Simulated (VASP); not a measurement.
# Zn2SnN2 (P-6m2) in VASP: notebook, part 2 of 2

VASP 6.6.1. Earlier steps stand in the parts before.

## (3) Single point, PBE

This run uses another cell than the first one, of 18.19 Å³/atom, 1.238 times its volume.

INCAR reads:

```
SYSTEM = Zn2SnN2
  ALGO = Normal
  EDIFF = 1E-6
  ENCUT = 520
  GGA = PE
  ISIF = 2
  ISMEAR = 0
  LASPH = .TRUE.
  LCHARG = .FALSE.
  LREAL = .FALSE.
  LWAVE = .FALSE.
  NBANDS = 32
  NELM = 60
  PREC = Accurate
  SIGMA = 0.1
```

KPOINTS reads:

```
k-points
0
G
  6 6 4
  0 0 0
```

POSCAR reads:

```
Zn2SnN2
1.0
    4.1015749800      0.0000000000      0.0000000000
   -2.0507874900      3.5520681300      0.0000000000
    0.0000000000      0.0000000000      6.2415195400
Zn Sn N
2 1 2
Direct
    0.6666666700      0.3333333300      0.2533430500
    0.6666666700      0.3333333300      0.7466569500
    0.0000000000      0.0000000000      0.0000000000
    0.3333333300      0.6666666700      0.6760847900
    0.3333333300      0.6666666700      0.3239152100
```

Potentials or basis: VASP PAW PBE potentials, release 64 (Zn, Sn_d, N).

The run is started by

```console
$ cat potpaw_PBE.64/Zn/POTCAR potpaw_PBE.64/Sn_d/POTCAR potpaw_PBE.64/N/POTCAR > POTCAR
$ mpirun -np 1 vasp_std > vasp.out
```

OUTCAR:

```text
SYSTEM = Zn2SnN2
   EDIFF = 1E-6
   ENCUT = 520
   GGA = PE
   ISIF = 2
   ISMEAR = 0
   LASPH = .TRUE.
   LREAL = .FALSE.
   NELM = 60
   PREC = Accurate

 ion  position               nearest neighbor table
   1  0.667  0.333  0.253-   5 2.41   5 2.41   5 2.41   3 2.85   3 2.85   3 2.85
   2  0.667  0.333  0.747-   4 2.41   4 2.41   4 2.41   3 2.85   3 2.85   3 2.85
   3  0.000  0.000  0.000-   1 2.85   2 2.85   1 2.85   2 2.85   1 2.85   2 2.85
   4  0.333  0.667  0.676-   2 2.41   2 2.41   2 2.41
   5  0.333  0.667  0.324-   1 2.41   1 2.41   1 2.41

  LATTYP: Found a hexagonal cell.
 ALAT       =     4.1015749800
 C/A-ratio  =     1.5217372766

  Lattice vectors:

 A1 = (   4.1015749800,   0.0000000000,   0.0000000000)
 A2 = (  -2.0507874900,   3.5520681300,   0.0000000000)
 A3 = (   0.0000000000,   0.0000000000,   6.2415195400)

Analysis of symmetry for initial positions (statically):
=====================================================================
 Subroutine PRICEL returns:
 Original cell was already a primitive cell.

 Routine SETGRP: Setting up the symmetry group for a
 hexagonal supercell.

 Subroutine GETGRP returns: Found 12 space group operations
 (whereof 12 operations were pure point group operations)
 out of a pool of 24 trial point group operations.

The static configuration has the point symmetry D_3h.

Analysis of symmetry for dynamics (positions and initial velocities):
=====================================================================
 Subroutine PRICEL returns:
 Original cell was already a primitive cell.

 Routine SETGRP: Setting up the symmetry group for a
 hexagonal supercell.

 Subroutine GETGRP returns: Found 12 space group operations
 (whereof 12 operations were pure point group operations)
 out of a pool of 24 trial point group operations.

The dynamic configuration has the point symmetry D_3h.

 Subroutine INISYM returns: Found 12 space group operations
 (whereof 12 operations are pure point group operations),
 and found     1 'primitive' translations

----------------------------------------------------------------------------------------

                                     Primitive cell

  volume of cell :      90.9332

  direct lattice vectors                    reciprocal lattice vectors
     4.101574980  0.000000000  0.000000000     0.243808782  0.140763066  0.000000000
    -2.050787490  3.552068130  0.000000000     0.000000000  0.281526132  0.000000000
     0.000000000  0.000000000  6.241519540     0.000000000  0.000000000  0.160217395

  length of vectors
     4.101574980  4.101574982  6.241519540     0.281526132  0.281526132  0.160217395

  position of ions in fractional coordinates (direct lattice)
     0.666666670  0.333333330  0.253343050
     0.666666670  0.333333330  0.746656950
     0.000000000  0.000000000  0.000000000
     0.333333330  0.666666670  0.676084790
     0.333333330  0.666666670  0.323915210

  ion indices of the primitive-cell ions
   primitive index   ion index
                 1           1
                 2           2
                 3           3
                 4           4
                 5           5

----------------------------------------------------------------------------------------

 KPOINTS: k-points

[... 24 lines left out ...]
  0.000000  0.000000  0.000000      1.000000
  0.166667 -0.000000  0.000000      6.000000
  0.333333 -0.000000  0.000000      6.000000
  0.500000  0.000000  0.000000      3.000000
  0.166667  0.166667  0.000000      6.000000
  0.333333  0.166667  0.000000     12.000000
[... 13 lines left out ...]
  0.333333  0.166667  0.500000     12.000000
  0.333333  0.333333  0.500000      2.000000
   k-points           NKPTS =     21   k-points in BZ     NKDIM =     21   number of bands    NBANDS=     32
   number of dos      NEDOS =    301   number of ions     NIONS =      5
   total plane-waves  NPLWV =  49152
   dimension x,y,z NGX =    32 NGY =   32 NGZ =   48
   dimension x,y,z NGXF=    64 NGYF=   64 NGZF=   96
   ions per type =               2   1   2
   NGX,Y,Z   is equivalent  to a cutoff of  12.97, 12.97, 12.79 a.u.
   NGXF,Y,Z  is equivalent  to a cutoff of  25.94, 25.94, 25.57 a.u.
 SYSTEM =  Zn2SnN2
   PREC   = accura    normal or accurate (medium, high low for compatibility)
   ISTART =      0    job   : 0-new  1-cont  2-samecut
   ICHARG =      2    charge: 1-file 2-atom 10-const
   ISPIN  =      1    spin polarized calculation?
   LNONCOLLINEAR =      F non collinear calculations
   LSORBIT =      F    spin-orbit coupling
   LASPH  =      T    aspherical Exc in radial PAW
   ENCUT  =  520.0 eV  38.22 Ry    6.18 a.u.   7.63  7.63 11.61*2*pi/ulx,y,z
   NELM   =     60;   NELMIN=  2; NELMDL= -5     # of ELM steps
   EDIFF  = 0.1E-05   stopping-criterion for ELM
   LREAL  =      F    real-space projection
   EDIFFG = 0.1E-04   stopping-criterion for IOM
   NSW    =      0    number of steps for IOM
   IBRION =     -1    ionic relax: 0-MD 1-quasi-New 2-CG
   NFREE  =      0    steps in history (QN), initial steepest desc. (CG)
   ISIF   =      2    stress and relaxation
   ISYM   =      2    0-nonsym 1-usesym 2-fastsym
   POTIM  = 0.5000    time-step for ionic-motion
   TEBEG  =    0.0;   TEEND  =   0.0 temperature during run
   PSTRESS=    0.0 pullay stress
   NELECT =      48.0000    total number of electrons
   NUPDOWN=      -1.0000    fix difference up-down
   EMIN   =  10.00;   EMAX   =-10.00  energy-range for DOS
   EFERMI =   0.00;   METHOD = LEGACY
   ISMEAR =     0;   SIGMA  =   0.10  broadening in eV -4-tet -1-fermi 0-gaus
   EFERMI_NEDOS =   21; number of points for ismear=-14 and -15
   IALGO  =     38    algorithm
   IMIX   =      4    mixing-type and parameters
     AMIX     =   0.40;   BMIX     =  1.00
     AMIX_MAG =   1.60;   BMIX_MAG =  1.00
  volume/ion in A,a.u.               =      18.19       122.73
  Fermi-wavevector in a.u.,A,eV,Ry     =   1.323065  2.500230 23.817009  1.750501
  Thomas-Fermi vector in A             =   2.452700
   LORBIT       =      0    0 simple, 1 ext, 2 COOP (PROOUT), +10 PAW based schemes
   GGA     = PE    functional components
   LHFCALC =     F    Hartree Fock is set to
   AEXX    =    0.0000 exact exchange contribution
   IVDW    =     0    specifies the selected vdW correction
   LEPSILON=     F    determine dielectric tensor
   LRPA    =     F    only Hartree local field effects (RPA)
 non-spin polarized calculation
 Gauss-broadening in eV      SIGMA  =   0.10
  energy-cutoff  :      520.00
  volume of cell :       90.93
 maximum number of plane-waves:      2472
 NGX is ok and might be reduce to    32
   NGX = 15   NGY = 15   NGZ = 23

 number of electron      47.9999982 magnetization

 Free energy of the ion-electron system (eV)
  ---------------------------------------------------
  ext. energy  EPLUGINS =         0.00000000
  ---------------------------------------------------
  free energy    TOTEN  =       -16.75711578 eV

  energy without entropy =      -16.75274052  energy(sigma->0) =      -16.75492815

 E-fermi :   2.9663     XC(G=0):  -9.9465

 val. band max:        2.8441007701   @ k =   0.1667   0.1667   0.2500
 cond. band min:       2.9987089920   @ k =   0.1667  -0.0000   0.0000
 fundamental gap:      0.1546082219
 Fermi energy:         2.9663093335

 k-point     1 :       0.0000    0.0000    0.0000
  band No.  band energies     occupation
      1     -18.6914      2.00000
      2     -18.6867      2.00000
      3     -18.6867      2.00000
      4     -18.6668      2.00000
      5     -18.6668      2.00000
      6     -10.7540      2.00000
[... 724 lines left out ...]
     31       8.9925      0.00000
     32      10.9861      0.00000

------------------------ aborting loop because EDIFF is reached ----------------------------------------

  FORCE on cell =-STRESS in cart. coord.  units (eV):
  Direction    XX          YY          ZZ          XY          YZ          ZX
  --------------------------------------------------------------------------------------
  -------------------------------------------------------------------------------------
  Total       -8.9639439     -8.9639439     -4.1414560      0.0000000     -0.0000000      0.0000000
  in kB     -157.9382921   -157.9382923    -72.9694971      0.0000000     -0.0000000      0.0000000
  external PRESSURE =    -129.6153605 kB  Pullay stress =       0.0000000 kB

 VOLUME and BASIS-vectors are now :
 -----------------------------------------------------------------------------
  energy-cutoff  :      520.00
  volume of cell :       90.93
      direct lattice vectors                 reciprocal lattice vectors
     4.101574980  0.000000000  0.000000000     0.243808782  0.140763066  0.000000000
    -2.050787490  3.552068130  0.000000000     0.000000000  0.281526132  0.000000000
     0.000000000  0.000000000  6.241519540     0.000000000  0.000000000  0.160217395

 POSITION                                       TOTAL-FORCE (eV/Angst)
 -----------------------------------------------------------------------------------
      2.05079      1.18402      1.58125        -0.000000      0.000000      0.892962
      2.05079      1.18402      4.66027        -0.000000      0.000000     -0.892962
      0.00000      0.00000      0.00000         0.000000     -0.000000     -0.000000
     -0.00000      2.36805      4.21980         0.000000      0.000000     -0.836492
     -0.00000      2.36805      2.02172         0.000000     -0.000000      0.836492
 -----------------------------------------------------------------------------------
    total drift:                                0.000013     -0.000007      0.000000

  FREE ENERGIE OF THE ION-ELECTRON SYSTEM (eV)
  ---------------------------------------------------
  free  energy   TOTEN  =       -16.7571157784 eV

  energy  without entropy=      -16.7527405204  energy(sigma->0) =      -16.75492815
```

OSZICAR:

```text
N       E                     dE             d eps       ncg     rms          rms(c)
DAV:   1     0.403795660728E+03    0.40380E+03   -0.22607E+04  1352   0.206E+03
DAV:   2     0.394608597102E+02   -0.36433E+03   -0.34634E+03  1360   0.493E+02
DAV:   3    -0.168839893883E+02   -0.56345E+02   -0.53279E+02  1672   0.164E+02
DAV:   4    -0.195852704387E+02   -0.27013E+01   -0.26786E+01  1408   0.377E+01
DAV:   5    -0.196528275950E+02   -0.67557E-01   -0.67530E-01  1968   0.588E+00    0.950E+00
DAV:   6    -0.179062854727E+02    0.17465E+01   -0.11695E+01  2008   0.560E+01    0.875E+00
DAV:   7    -0.167926169946E+02    0.11137E+01   -0.25772E+00  1736   0.146E+01    0.332E+00
DAV:   8    -0.167656212558E+02    0.26996E-01   -0.68676E-01  1480   0.482E+00    0.945E-01
DAV:   9    -0.167563924732E+02    0.92288E-02   -0.24043E-02  1600   0.161E+00    0.252E-01
DAV:  10    -0.167570264673E+02   -0.63399E-03   -0.50165E-03  1520   0.508E-01    0.136E-01
DAV:  11    -0.167571064102E+02   -0.79943E-04   -0.70109E-04  1608   0.189E-01    0.332E-02
DAV:  12    -0.167571131788E+02   -0.67685E-05   -0.11821E-04  1544   0.110E-01    0.167E-02
DAV:  13    -0.167571130871E+02    0.91626E-07   -0.14783E-05  1544   0.271E-02    0.825E-03
DAV:  14    -0.167571152911E+02   -0.22040E-05   -0.25254E-06  1256   0.989E-03    0.406E-03
DAV:  15    -0.167571157784E+02   -0.48722E-06   -0.73042E-07  1104   0.498E-03
   1 F= -.16757116E+02 E0= -.16754928E+02  d E =-.437526E-02
```

stdout:

```text
POSCAR found type information on POSCAR ZnSnN
 POSCAR found :  3 types and       5 ions
 scaLAPACK will be used
 LDA part: xc-table for (Slater+PW92), standard interpolation
 POSCAR, INCAR and KPOINTS ok, starting setup
 FFT: planning ... GRIDC
 FFT: planning ... GRID_SOFT
 FFT: planning ... GRID
 WAVECAR not read
 entering main loop
```

It took 46 s on 1 thread of AMD EPYC 7R13 (Zen 3), shared host; peak memory 0.21 GiB.

What came out:

```
Free energy            : -16.7571 eV
Pressure               : -13.0 GPa
Largest force          : 0.893 eV/Å
Band gap on the k mesh : zero (band 24 reaches 3.06 eV, above the bottom of band 25 at 2.55 eV)
```

Forces in eV/Å, atoms in the order of the input:
```
Zn   0.000  0.000  0.893
Zn   0.000  0.000 -0.893
Sn   0.000  0.000  0.000
N    0.000  0.000 -0.836
N    0.000  0.000  0.836
```

Stress tensor (GPa, compression positive):
```
-15.79   0.00   0.00
  0.00 -15.79   0.00
  0.00   0.00  -7.30
```

Caveat: spin-orbit coupling is left out, which moves the levels of the heavy elements.

## (4) Single point, PBE

INCAR reads:

```
SYSTEM = Zn2SnN2
PREC = Accurate
ENCUT = 520
EDIFF = 1E-6
ISMEAR = 0
SIGMA = 0.1
LREAL = .FALSE.
LASPH = .TRUE.
NELM = 80
ALGO = Normal
ISIF = 2
LWAVE = .FALSE.
LCHARG = .FALSE.
GGA = PE
NBANDS = 32
```

KPOINTS reads:

```
Automatic mesh
0
G
  12 12 6
  0 0 0
```

POSCAR reads:

```
Zn2SnN2
1.0
    3.2621305295      0.0000000000      0.0000000000
   -1.6310652647      2.8250879090      0.0000000000
    0.0000000000      0.0000000000      7.9624135162
Zn Sn N
2 1 2
Direct
    0.6666666667      0.3333333333      0.2923442859
    0.6666666667      0.3333333333      0.7076557141
    0.0000000000      0.0000000000      0.0000000000
    0.3333333333      0.6666666667      0.5820062944
    0.3333333333      0.6666666667      0.4179937056
```

The run is started by

```console
$ cat potpaw_PBE.64/Zn/POTCAR potpaw_PBE.64/Sn_d/POTCAR potpaw_PBE.64/N/POTCAR > POTCAR
$ mpirun -np 1 vasp_std > vasp.out
```

It took 3 min on 1 thread of AMD EPYC 7R13 (Zen 3), shared host; peak memory 0.27 GiB.

The run converged. Its results:

```yaml
Free_energy: -21.1282 eV
Pressure: 0.3 GPa
Largest_force: 0.076 eV/Å
Band_gap_on_the_k_mesh: zero (band 24 reaches 6.58 eV, above the bottom of band 25 at 3.56 eV)
```

Forces on the atoms (eV/Å):
```
Zn   0.000  0.000 -0.031
Zn   0.000  0.000  0.031
Sn   0.000  0.000  0.000
N    0.000  0.000  0.076
N    0.000  0.000 -0.076
```

Stress tensor (GPa, compression positive):
```
0.18 0.00 0.00
0.00 0.18 0.00
0.00 0.00 0.45
```

Levels at points of the mesh, in eV from the Fermi level:
```tsv
k point	band 20	band 21	band 22	band 23	band 24	band 25	band 26	band 27	band 28	band 29
(0.00, 0.00, 0.00)	-4.79	-4.30	-4.30	1.14	1.14	1.46	3.68	5.17	7.25	7.25
(0.50, 0.00, 0.00)	-5.29	-4.94	-3.87	-3.86	0.08	0.54	1.07	3.14	3.58	4.60
(0.00, 0.00, 0.50)	-4.30	-4.30	-3.54	0.54	1.13	1.13	2.68	7.33	7.33	8.14
(0.50, 0.00, 0.50)	-5.77	-4.92	-4.24	-2.65	-0.99	-0.01	1.50	3.84	4.31	5.26
```

Caveat: spin-orbit coupling is left out, which moves the levels of the heavy elements.

## (5) Summary

```csv
cell,k mesh,gap on the mesh (eV),pressure (GPa),largest force (eV/Å)
"a = 3.245, b = 3.245, c = 8.051 Å, angles 90.0, 90.0, 120.0°, 5 atoms",6 × 6 × 4,none,0.5,0.11
"a = 4.102, b = 4.102, c = 6.242 Å, angles 90.0, 90.0, 120.0°, 5 atoms",6 × 6 × 4,none,-13.0,0.89
"a = 3.262, b = 3.262, c = 7.962 Å, angles 90.0, 90.0, 120.0°, 5 atoms",12 × 12 × 6,none,0.3,0.08
```

Alike in all rows: task single point; level PBE; potentials or basis VASP PAW PBE potentials, release 64 (Zn, Sn_d, N); no spin polarisation; cutoff (eV) 520; smearing gaussian 0.1 eV.

Caveats: some runs use coarse meshes; spin-orbit coupling is left out, which moves the levels of the heavy elements.

Total energies depend on the potentials used, so only differences within one code and one set of settings carry meaning.
